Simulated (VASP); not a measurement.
# SiO2 (P-3m1) in VASP: single point with r2SCAN

Aim: the single point of SiO2 with r2SCAN.

Program: VASP 6.6.1. These are calculated values, not measurements. Logs are shortened: lines on timing, memory, paths and dates and some standing lists are left out, and cuts for length are marked.

## Step 1: The cell of the first run

It takes space group P-3m1 (No. 164, trigonal). The conventional cell has a = 2.918 Å, b = 2.918 Å, c = 4.985 Å, α = 90.00°, β = 90.00°, γ = 120.00°. Within 2.7 Å of Si (site symmetry -3m) lie 6 O at 2.05 Å. O (site symmetry 3m) has 3 Si at 2.05 Å within 2.7 Å.

## Step 2: Single point, r2SCAN

POSCAR reads:

```
SiO2
1.0
    2.9182169716      0.0000000000      0.0000000000
   -1.4591084858      2.5272500311      0.0000000000
    0.0000000000      0.0000000000      4.9851865256
Si O
1 2
Direct
    0.0000000000      0.0000000000      0.0000000000
    0.3333333333      0.6666666667      0.2329656583
    0.6666666667      0.3333333333      0.7670343417
```

INCAR.step1 reads:

```
SYSTEM = SiO2
PREC = Accurate
ENCUT = 520
ISMEAR = 0
SIGMA = 0.1
LREAL = .FALSE.
LASPH = .TRUE.
NELM = 80
NBANDS = 15
GGA = PE
ALGO = Normal
EDIFF = 1E-4
LWAVE = .TRUE.
LCHARG = .FALSE.
```

INCAR.step2 reads:

```
SYSTEM = SiO2
PREC = Accurate
ENCUT = 520
EDIFF = 1E-6
ISMEAR = 0
SIGMA = 0.1
LREAL = .FALSE.
LASPH = .TRUE.
NELM = 80
ALGO = Normal
ISIF = 2
LWAVE = .FALSE.
LCHARG = .TRUE.
METAGGA = R2SCAN
LMIXTAU = .TRUE.
LELF = .TRUE.
LVHAR = .TRUE.
NBANDS = 15
ISTART = 1
```

KPOINTS reads:

```
regular mesh
0
G
  6 6 4
  0 0 0
```

Potentials or basis: VASP PAW PBE potentials, release 64 (Si, O).

Launch:

```sh
> cat potpaw_PBE.64/Si/POTCAR potpaw_PBE.64/O/POTCAR > POTCAR
> cp INCAR.step1 INCAR
> mpirun -np 1 vasp_std > vasp.out
> cp INCAR.step2 INCAR
> mpirun -np 1 vasp_std > vasp.out
```

OUTCAR:

```text
SYSTEM = SiO2
   PREC = Accurate
   ENCUT = 520
   EDIFF = 1E-6
   ISMEAR = 0
   LREAL = .FALSE.
   LASPH = .TRUE.
   NELM = 80
   ISIF = 2
   METAGGA = R2SCAN
   ISTART = 1

 ion  position               nearest neighbor table
   1  0.000  0.000  0.000-   2 2.05   3 2.05   2 2.05   3 2.05   3 2.05   2 2.05
   2  0.333  0.667  0.233-   1 2.05   1 2.05   1 2.05
   3  0.667  0.333  0.767-   1 2.05   1 2.05   1 2.05

  LATTYP: Found a hexagonal cell.
 ALAT       =     2.9182169716
 C/A-ratio  =     1.7082987914

  Lattice vectors:

 A1 = (   2.9182169716,   0.0000000000,   0.0000000000)
 A2 = (  -1.4591084858,   2.5272500311,   0.0000000000)
 A3 = (   0.0000000000,   0.0000000000,   4.9851865256)

Analysis of symmetry for initial positions (statically):
=====================================================================
 Subroutine PRICEL returns:
 Original cell was already a primitive cell.

 Routine SETGRP: Setting up the symmetry group for a
 hexagonal supercell.

 Subroutine GETGRP returns: Found 12 space group operations
 (whereof 12 operations were pure point group operations)
 out of a pool of 24 trial point group operations.

The static configuration has the point symmetry D_3d.

Analysis of symmetry for dynamics (positions and initial velocities):
=====================================================================
 Subroutine PRICEL returns:
 Original cell was already a primitive cell.

 Routine SETGRP: Setting up the symmetry group for a
 hexagonal supercell.

 Subroutine GETGRP returns: Found 12 space group operations
 (whereof 12 operations were pure point group operations)
 out of a pool of 24 trial point group operations.

The dynamic configuration has the point symmetry D_3d.

 Subroutine INISYM returns: Found 12 space group operations
 (whereof 12 operations are pure point group operations),
 and found     1 'primitive' translations

----------------------------------------------------------------------------------------

                                     Primitive cell

  volume of cell :      36.7661

  direct lattice vectors                    reciprocal lattice vectors
     2.918216972  0.000000000  0.000000000     0.342675000  0.197843503  0.000000000
    -1.459108486  2.527250031  0.000000000     0.000000000  0.395687007  0.000000000
     0.000000000  0.000000000  4.985186526     0.000000000  0.000000000  0.200594300

  length of vectors
     2.918216972  2.918216972  4.985186526     0.395687007  0.395687007  0.200594300

  position of ions in fractional coordinates (direct lattice)
     0.000000000  0.000000000  0.000000000
     0.333333333  0.666666667  0.232965658
     0.666666667  0.333333333  0.767034342

  ion indices of the primitive-cell ions
   primitive index   ion index
                 1           1
                 2           2
                 3           3

----------------------------------------------------------------------------------------

 KPOINTS: regular mesh

Automatic generation of k-mesh.
 Grid dimensions read from file:
 generate k-points for:    6    6    4

 Generating k-lattice:

  Cartesian coordinates                     Fractional coordinates (reciprocal lattice)
     0.057112500  0.032973917  0.000000000     0.166666667  0.000000000  0.000000000
     0.000000000  0.065947834  0.000000000     0.000000000  0.166666667  0.000000000
     0.000000000  0.000000000  0.050148575     0.000000000  0.000000000  0.250000000

  Length of vectors
     0.065947834  0.065947834  0.050148575

  Shift w.r.t. Gamma in fractional coordinates (k-lattice)
     0.000000000  0.000000000  0.000000000

 Subroutine IBZKPT returns following result:
 ===========================================

 Found     24 irreducible k-points:

 Following reciprocal coordinates:
            Coordinates               Weight
  0.000000  0.000000  0.000000      1.000000
  0.166667 -0.000000  0.000000      6.000000
  0.333333  0.000000  0.000000      6.000000
  0.500000 -0.000000  0.000000      3.000000
  0.166667  0.166667  0.000000      6.000000
  0.333333  0.166667  0.000000     12.000000
[... 16 lines left out ...]
  0.333333  0.166667  0.500000     12.000000
  0.333333  0.333333  0.500000      2.000000
   k-points           NKPTS =     24   k-points in BZ     NKDIM =     24   number of bands    NBANDS=     15
   number of dos      NEDOS =    301   number of ions     NIONS =      3
   total plane-waves  NPLWV =  23040
   dimension x,y,z NGX =    24 NGY =   24 NGZ =   40
   dimension x,y,z NGXF=    48 NGYF=   48 NGZF=   80
   ions per type =               1   2
   NGX,Y,Z   is equivalent  to a cutoff of  13.67, 13.67, 13.34 a.u.
   NGXF,Y,Z  is equivalent  to a cutoff of  27.34, 27.34, 26.68 a.u.
 SYSTEM =  SiO2
   PREC   = accura    normal or accurate (medium, high low for compatibility)
   ISTART =      1    job   : 0-new  1-cont  2-samecut
   ICHARG =      0    charge: 1-file 2-atom 10-const
   ISPIN  =      1    spin polarized calculation?
   LNONCOLLINEAR =      F non collinear calculations
   LSORBIT =      F    spin-orbit coupling
   LASPH  =      T    aspherical Exc in radial PAW
   ENCUT  =  520.0 eV  38.22 Ry    6.18 a.u.   5.43  5.43  9.27*2*pi/ulx,y,z
   NELM   =     80;   NELMIN=  2; NELMDL=  0     # of ELM steps
   EDIFF  = 0.1E-05   stopping-criterion for ELM
   LREAL  =      F    real-space projection
   EDIFFG = 0.1E-04   stopping-criterion for IOM
   NSW    =      0    number of steps for IOM
   IBRION =     -1    ionic relax: 0-MD 1-quasi-New 2-CG
   NFREE  =      0    steps in history (QN), initial steepest desc. (CG)
   ISIF   =      2    stress and relaxation
   ISYM   =      2    0-nonsym 1-usesym 2-fastsym
   POTIM  = 0.5000    time-step for ionic-motion
   TEBEG  =    0.0;   TEEND  =   0.0 temperature during run
   PSTRESS=    0.0 pullay stress
   NELECT =      16.0000    total number of electrons
   NUPDOWN=      -1.0000    fix difference up-down
   EMIN   =  10.00;   EMAX   =-10.00  energy-range for DOS
   EFERMI =   0.00;   METHOD = LEGACY
   ISMEAR =     0;   SIGMA  =   0.10  broadening in eV -4-tet -1-fermi 0-gaus
   EFERMI_NEDOS =   21; number of points for ismear=-14 and -15
   IALGO  =     38    algorithm
   IMIX   =      4    mixing-type and parameters
     AMIX     =   0.40;   BMIX     =  1.00
     AMIX_MAG =   1.60;   BMIX_MAG =  1.00
  volume/ion in A,a.u.               =      12.26        82.70
  Fermi-wavevector in a.u.,A,eV,Ry     =   1.240602  2.344398 20.940631  1.539093
  Thomas-Fermi vector in A             =   2.375036
   LORBIT       =      0    0 simple, 1 ext, 2 COOP (PROOUT), +10 PAW based schemes
   METAGGA = R2SCAN    functional components
   LHFCALC =     F    Hartree Fock is set to
   AEXX    =    0.0000 exact exchange contribution
   IVDW    =     0    specifies the selected vdW correction
   LEPSILON=     F    determine dielectric tensor
   LRPA    =     F    only Hartree local field effects (RPA)
 non-spin polarized calculation
 Gauss-broadening in eV      SIGMA  =   0.10
  energy-cutoff  :      520.00
  volume of cell :       36.77
 maximum number of plane-waves:      1015
 NGX is ok and might be reduce to    24

 number of electron      15.9999997 magnetization

 Free energy of the ion-electron system (eV)
  ---------------------------------------------------
  ext. energy  EPLUGINS =         0.00000000
  ---------------------------------------------------
  free energy    TOTEN  =       -26.07879383 eV

  energy without entropy =      -26.07879383  energy(sigma->0) =      -26.07879383

 E-fermi :   1.8751     XC(G=0): -10.4179

 val. band max:        1.3519108035   @ k =   0.0000   0.0000   0.0000
 cond. band min:       4.7263065380   @ k =   0.0000   0.0000   0.0000
 fundamental gap:      3.3743957345
 Fermi energy:         1.8750982418

 k-point     1 :       0.0000    0.0000    0.0000
  band No.  band energies     occupation
      1     -17.9935      2.00000
      2     -16.1384      2.00000
      3      -4.2007      2.00000
      4       0.4910      2.00000
      5       0.4910      2.00000
      6       0.9015      2.00000
      7       0.9015      2.00000
      8       1.3519      2.00000
      9       4.7263      0.00000
     10       8.3697      0.00000
     11      12.5863      0.00000
     12      12.5863      0.00000
     13      14.9407      0.00000
     14      16.8676      0.00000
     15      17.3173      0.00000

 k-point     2 :       0.1667   -0.0000    0.0000
  band No.  band energies     occupation
      1     -17.6694      2.00000
      2     -16.0031      2.00000
      3      -4.0826      2.00000
      4      -1.0409      2.00000
      5      -0.1434      2.00000
      6      -0.0009      2.00000
      7       0.9074      2.00000
      8       1.2822      2.00000
      9       5.9673      0.00000
     10       9.5679      0.00000
     11      11.1115      0.00000
     12      12.7111      0.00000
     13      14.7718      0.00000
     14      15.5701      0.00000
     15      18.4824      0.00000

 k-point     3 :       0.3333    0.0000    0.0000
  band No.  band energies     occupation
      1     -16.8732      2.00000
      2     -15.7800      2.00000
      3      -4.5398      2.00000
      4      -2.8287      2.00000
      5      -1.0579      2.00000
      6      -0.6783      2.00000
      7       0.6954      2.00000
      8       0.9313      2.00000
      9       6.9072      0.00000
     10       9.2297      0.00000
     11      11.8593      0.00000
     12      12.7705      0.00000
     13      13.0526      0.00000
     14      15.6509      0.00000
     15      18.9037      0.00000
[... 343 lines left out ...]
 k-point    23 :       0.3333    0.1667    0.5000
  band No.  band energies     occupation
      1     -16.2925      2.00000
      2     -15.7910      2.00000
      3      -4.9402      2.00000
      4      -3.2736      2.00000
      5      -1.8729      2.00000
      6      -0.8943      2.00000
      7       0.4232      2.00000
      8       0.7831      2.00000
      9       7.1793      0.00000
     10       9.7633      0.00000
     11      11.3337      0.00000
     12      12.6261      0.00000
     13      14.5845      0.00000
     14      17.1351      0.00000
     15      18.2488      0.00000

 k-point    24 :       0.3333    0.3333    0.5000
  band No.  band energies     occupation
      1     -15.8876      2.00000
      2     -15.8876      2.00000
      3      -4.8068      2.00000
      4      -2.9337      2.00000
      5      -2.9337      2.00000
      6      -1.9116      2.00000
      7       0.7153      2.00000
      8       0.7153      2.00000
      9       7.6084      0.00000
     10      10.4272      0.00000
     11      10.4272      0.00000
     12      12.9835      0.00000
     13      17.4519      0.00000
     14      17.4519      0.00000
     15      18.0691      0.00000

------------------------ aborting loop because EDIFF is reached ----------------------------------------

  FORCE on cell =-STRESS in cart. coord.  units (eV):
  Direction    XX          YY          ZZ          XY          YZ          ZX
  --------------------------------------------------------------------------------------
  -------------------------------------------------------------------------------------
  Total       -9.3633813     -9.3633813    -12.3979003      0.0000000      0.0000000      0.0000000
  in kB     -408.0337545   -408.0337544   -540.2708280      0.0000000      0.0000000      0.0000000
  external PRESSURE =    -452.1127790 kB  Pullay stress =       0.0000000 kB

 VOLUME and BASIS-vectors are now :
 -----------------------------------------------------------------------------
  energy-cutoff  :      520.00
  volume of cell :       36.77
      direct lattice vectors                 reciprocal lattice vectors
     2.918216972  0.000000000  0.000000000     0.342675000  0.197843503  0.000000000
    -1.459108486  2.527250031  0.000000000     0.000000000  0.395687007  0.000000000
     0.000000000  0.000000000  4.985186526     0.000000000  0.000000000  0.200594300

 POSITION                                       TOTAL-FORCE (eV/Angst)
 -----------------------------------------------------------------------------------
      0.00000      0.00000      0.00000        -0.000000      0.000000      0.000000
     -0.00000      1.68483      1.16138         0.000000     -0.000000     -5.371115
      1.45911      0.84242      3.82381        -0.000000      0.000000      5.371115
 -----------------------------------------------------------------------------------
    total drift:                                0.000000     -0.000000      0.000000

  FREE ENERGIE OF THE ION-ELECTRON SYSTEM (eV)
  ---------------------------------------------------
  free  energy   TOTEN  =       -26.0787938324 eV

  energy  without entropy=      -26.0787938324  energy(sigma->0) =      -26.07879383
```

Run time: 38 s. Hardware: 1 thread of Intel Xeon Platinum 8488C (Sapphire Rapids), shared host; peak memory 0.16 GiB.

What came out:

```
Free energy            : -26.0788 eV
Pressure               : -45.2 GPa
Largest force          : 5.371 eV/Å
Band gap on the k mesh : 3.37 eV
```

Forces on the atoms (eV/Å):
```
Si   0.000  0.000  0.000
O    0.000  0.000 -5.371
O    0.000  0.000  5.371
```

Stress tensor (GPa, compression positive):
```
-40.80   0.00   0.00
  0.00 -40.80   0.00
  0.00   0.00 -54.03
```

Caveat: the stress differs along the axes, from -54 to -41 GPa; the PAW data sets were made with another functional, which shifts forces and pressure a little.
